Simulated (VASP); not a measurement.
# La3P4 (P1) in VASP: single point with PBE

Aim: the single point of La3P4 with PBE.

All numbers are computed with VASP 6.6.1; they aren't measurements. Logs are shortened: lines on timing, memory, paths and dates and some standing lists are left out, and cuts for length are marked.

## 1. The cell of the first run

The typed cell holds 7 atoms: a = 7.224 Å, b = 7.469 Å, c = 4.330 Å, α = 89.35°, β = 88.73°, γ = 69.88°.

## 2. Single point, PBE

INCAR

```
SYSTEM = La3P4
ALGO = Normal ; EDIFF = 1E-6
ENCUT = 400 ; GGA = PE
GGA_COMPAT = .False. ; ISIF = 2
ISMEAR = 1 ; LASPH = .True.
LCHARG = .True. ; LELF = .True.
LMAXMIX = 6 ; LREAL = .False.
LVHAR = .True. ; LWAVE = .False.
NBANDS = 36 ; NELECT = 54.0
NELM = 200 ; PREC = Accurate
SIGMA = 0.0345
```

KPOINTS

```
Automatic mesh
0
Gamma
  3 3 4
  0.5 0.5 0
```

POSCAR

```
La3P4
1.0
   -2.8426190000      2.9579780000      5.9464520000
    3.0808670000     -3.0206800000      6.0969270000
    3.0477910000      3.0753770000      0.0438870000
P La
4 3
Direct
    0.2254310000      0.2608340000      0.9804430000
    0.2564900000      0.7392850000      0.5103590000
    0.7803050000      0.2576710000      0.5107790000
    0.7384720000      0.7544000000      0.9963250000
    0.9961730000      0.0126310000      0.9508050000
    0.0029800000      0.4944850000      0.5471360000
    0.4785580000      0.4928100000      0.9765480000
```

Potentials or basis: VASP PAW PBE potentials, release 64 (P, La).

Launch:

```sh
> cat potpaw_PBE.64/P/POTCAR potpaw_PBE.64/La/POTCAR > POTCAR
> mpirun -np 1 vasp_std > vasp.out
```

OUTCAR:

```text
SYSTEM = La3P4
   EDIFF = 1E-6
   ENCUT = 400
   GGA = PE
   ISIF = 2
   ISMEAR = 1
   LASPH = .True.
   LREAL = .False.
   NELECT = 54.0
   NELM = 200
   PREC = Accurate

 ion  position               nearest neighbor table
   1  0.225  0.261  0.980-   6 2.70   5 2.89   7 2.92   6 3.11
   2  0.256  0.739  0.510-   7 2.84   5 2.94   6 3.00   7 3.03   5 3.32
   3  0.780  0.258  0.511-   5 2.74   6 2.78   7 3.03   5 3.10   7 3.27
   4  0.738  0.754  0.996-   6 2.93   5 3.11   7 3.14   6 3.26
   5  0.996  0.013  0.951-   3 2.74   1 2.89   2 2.94   3 3.10   4 3.11   2 3.32
   6  0.003  0.494  0.547-   1 2.70   3 2.78   4 2.93   2 3.00   1 3.11   4 3.26
   7  0.479  0.493  0.977-   2 2.84   1 2.92   3 3.03   2 3.03   4 3.14   3 3.27

  LATTYP: Found a triclinic cell.
 ALAT       =     7.2242929077
 B/A-ratio  =     1.0338988191
 C/A-ratio  =     0.5993666128
 COS(alpha) =     0.0113687926
 COS(beta)  =     0.0221909999
 COS(gamma) =     0.3440026849

  Lattice vectors:

 A1 = (  -2.8426190000,   2.9579780000,   5.9464520000)
 A2 = (   3.0808670000,  -3.0206800000,   6.0969270000)
 A3 = (   3.0477910000,   3.0753770000,   0.0438870000)

Analysis of symmetry for initial positions (statically):
=====================================================================
 Subroutine PRICEL returns:
 Original cell was already a primitive cell.

 Routine SETGRP: Setting up the symmetry group for a
 triclinic supercell.

 Subroutine GETGRP returns: Found  1 space group operations
 (whereof  1 operations were pure point group operations)
 out of a pool of  2 trial point group operations.

The static configuration has the point symmetry C_1 .

Analysis of symmetry for dynamics (positions and initial velocities):
=====================================================================
 Subroutine PRICEL returns:
 Original cell was already a primitive cell.

 Routine SETGRP: Setting up the symmetry group for a
 triclinic supercell.

 Subroutine GETGRP returns: Found  1 space group operations
 (whereof  1 operations were pure point group operations)
 out of a pool of  2 trial point group operations.

The dynamic configuration has the point symmetry C_1 .

 Subroutine INISYM returns: Found  1 space group operations
 (whereof  1 operations are pure point group operations),
 and found     1 'primitive' translations

----------------------------------------------------------------------------------------

[... 101 lines left out ...]
   NFREE  =      0    steps in history (QN), initial steepest desc. (CG)
   ISIF   =      2    stress and relaxation
   ISYM   =      2    0-nonsym 1-usesym 2-fastsym
   POTIM  = 0.5000    time-step for ionic-motion
   TEBEG  =    0.0;   TEEND  =   0.0 temperature during run
   PSTRESS=    0.0 pullay stress
   NELECT =      54.0000    total number of electrons
   NUPDOWN=      -1.0000    fix difference up-down
   EMIN   =  10.00;   EMAX   =-10.00  energy-range for DOS
   EFERMI =   0.00;   METHOD = LEGACY
   ISMEAR =     1;   SIGMA  =   0.03  broadening in eV -4-tet -1-fermi 0-gaus
   EFERMI_NEDOS =   21; number of points for ismear=-14 and -15
   IALGO  =     38    algorithm
   IMIX   =      4    mixing-type and parameters
     AMIX     =   0.40;   BMIX     =  1.00
     AMIX_MAG =   1.60;   BMIX_MAG =  1.00
  volume/ion in A,a.u.               =      31.33       211.44
  Fermi-wavevector in a.u.,A,eV,Ry     =   1.026062  1.938976 14.324260  1.052803
  Thomas-Fermi vector in A             =   2.159935
   LORBIT       =      0    0 simple, 1 ext, 2 COOP (PROOUT), +10 PAW based schemes
   GGA     = PE    functional components
   LHFCALC =     F    Hartree Fock is set to
   AEXX    =    0.0000 exact exchange contribution
   IVDW    =     0    specifies the selected vdW correction
   LEPSILON=     F    determine dielectric tensor
   LRPA    =     F    only Hartree local field effects (RPA)
 non-spin polarized calculation
 Methfessel and Paxton  Order N= 1 SIGMA  =   0.03
  energy-cutoff  :      400.00
  volume of cell :      219.33
 maximum number of plane-waves:      4001
 NGX is ok and might be reduce to    48
   NGX = 23   NGY = 25   NGZ = 15

 number of electron      54.0000001 magnetization

 Free energy of the ion-electron system (eV)
  ---------------------------------------------------
  ext. energy  EPLUGINS =         0.00000000
  ---------------------------------------------------
  free energy    TOTEN  =       -36.74856875 eV

  energy without entropy =      -36.74674866  energy(sigma->0) =      -36.74796205

 E-fermi :   4.4453     XC(G=0):  -8.8965

 val. band max:        4.3934461246   @ k =  -0.1667   0.1667   0.2500
 cond. band min:       4.4465346923   @ k =   0.5000   0.5000   0.5000
 fundamental gap:      0.0530885676
 Fermi energy:         4.4452747359

 k-point     1 :       0.1667    0.1667    0.0000
  band No.  band energies     occupation
      1     -27.4909      2.00000
      2     -27.3433      2.00000
      3     -27.0397      2.00000
      4     -11.6188      2.00000
      5     -11.4125      2.00000
      6     -11.2891      2.00000
[... 730 lines left out ...]
     35       7.3096      0.00000
     36       7.3564      0.00000

------------------------ aborting loop because EDIFF is reached ----------------------------------------

  FORCE on cell =-STRESS in cart. coord.  units (eV):
  Direction    XX          YY          ZZ          XY          YZ          ZX
  --------------------------------------------------------------------------------------
  -------------------------------------------------------------------------------------
  Total        6.6128637     10.6938973     10.3614988     -0.4751816     -0.2004266     -0.4513683
  in kB       48.3061947     78.1176671     75.6895345     -3.4711455     -1.4640931     -3.2971923
  external PRESSURE =      67.3711321 kB  Pullay stress =       0.0000000 kB

 VOLUME and BASIS-vectors are now :
 -----------------------------------------------------------------------------
  energy-cutoff  :      400.00
  volume of cell :      219.33
      direct lattice vectors                 reciprocal lattice vectors
    -2.842619000  2.957978000  5.946452000    -0.086093779  0.084106048  0.085174210
     3.080867000 -3.020680000  6.096927000     0.082787556 -0.083200323  0.080962262
     3.047791000  3.075377000  0.043887000     0.164122389  0.162547425 -0.002400471

 POSITION                                       TOTAL-FORCE (eV/Angst)
 -----------------------------------------------------------------------------------
      3.15097      2.89416      2.97383         0.426752      0.622944      0.320534
      3.10400      0.09509      6.05497        -0.224765     -0.420153     -0.218391
      0.13249      3.10062      6.23346         0.001203     -0.930949     -0.623329
      3.26160      2.96966      9.03454        -0.131406      0.493555     -0.028757
      0.10503      5.83259      6.04243         0.332864      1.299378     -0.578963
      3.18253      0.19778      3.05657        -0.430253     -1.922794      0.363357
      3.13424      2.93020      5.89321         0.025606      0.858018      0.765548
 -----------------------------------------------------------------------------------
    total drift:                               -0.000172      0.000528      0.001451

  FREE ENERGIE OF THE ION-ELECTRON SYSTEM (eV)
  ---------------------------------------------------
  free  energy   TOTEN  =       -36.7485687479 eV

  energy  without entropy=      -36.7467486638  energy(sigma->0) =      -36.74796205
```

stdout:

```text
POSCAR found type information on POSCAR P La
 POSCAR found :  2 types and       7 ions
 scaLAPACK will be used
 LDA part: xc-table for (Slater+PW92), standard interpolation
 POSCAR, INCAR and KPOINTS ok, starting setup
 FFT: planning ... GRIDC
 FFT: planning ... GRID_SOFT
 FFT: planning ... GRID
 WAVECAR not read
 entering main loop
 the old and the new charge density differ
 old charge density:    53.00000 new   54.00000
    0.883E+00
```

It took 2.5 min on 1 thread of Intel Xeon (Emerald Rapids), shared host; peak memory 0.3 GiB.

What came out:

```
Free energy   : -36.7486 eV
Largest force : 2.004 eV/Å
```

Forces on the atoms (eV/Å):
```
P    0.427  0.623  0.321
P   -0.225 -0.420 -0.218
P    0.001 -0.931 -0.623
P   -0.131  0.494 -0.029
La   0.333  1.299 -0.579
La  -0.430 -1.923  0.363
La   0.026  0.858  0.766
```

Levels at points of the mesh, in eV from the Fermi level:
```csv
k point,band 25,band 26,band 27,band 28,band 29,band 30
"(0.50, 0.50, 0.00)",-0.61,-0.17,-0.10,0.08,1.08,2.27
"(0.50, 0.50, 0.50)",-0.19,-0.13,-0.10,0.00,0.90,1.02
```

Caveat: the k points lie up to 0.36 Å⁻¹ apart; the cell carries a net charge on a neutralising background, which shifts energy and pressure; the cell is charged against a uniform background, so pressure and absolute levels hang on convention; spin-orbit coupling is left out, which moves the levels of the heavy elements; forces of over 1 eV/Å act on the atoms, so gaps and moduli don't describe the material at rest.
